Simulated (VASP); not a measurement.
The system is As.

```
As
1.0
     3.61123    0.00000    0.00000
    -1.80562    3.12742    0.00000
     0.00000    0.00000    5.38052
As
2
Direct
  0.33333 0.66667 0.87092
  0.66667 0.33333 0.12908
```

The cell was generated, and may not be a known phase.

Base run:

| Item | Value |
| --- | --- |
| Program | VASP 6.6.1 |
| Functional | PBE |
| Potentials or basis | VASP PAW PBE potentials, release 64 (As) |
| Cutoff | 500 eV |
| k mesh | 12 × 12 × 6 |
| Occupations | gaussian, width 0.02 eV |
| Spin | no spin polarisation |

Its results: band gap on the k mesh 0.75 eV (least direct gap 1.15 eV); pressure 0.3 GPa; largest force 0.093 eV/Å.

**Question.** The run is repeated on the same cell with these changes: functional from PBE to r2SCAN; cutoff from 500 eV to 550 eV. What comes out?

**Answer.** Band gap on the k mesh 0.99 eV (least direct gap 1.53 eV); pressure -1.5 GPa; largest force 0.291 eV/Å.

Caveats: this functional lacks dispersion, which binds layers or chains, so the pressure and a relaxed spacing across them are unreliable (at least some runs); the PAW data sets were made with another functional, which shifts forces and pressure a little (at least some runs).

A k mesh can miss the band edges.

Wall-clock times with 2 atoms in the input: PBE single point, 42 s; r2SCAN single point, 3.2 min. They ran on one MPI rank of Intel Xeon 8481C. Launch command: `mpirun -np 1 vasp_std > vasp.out`. Each time covers all that its run computed. The hosts were shared with other jobs.
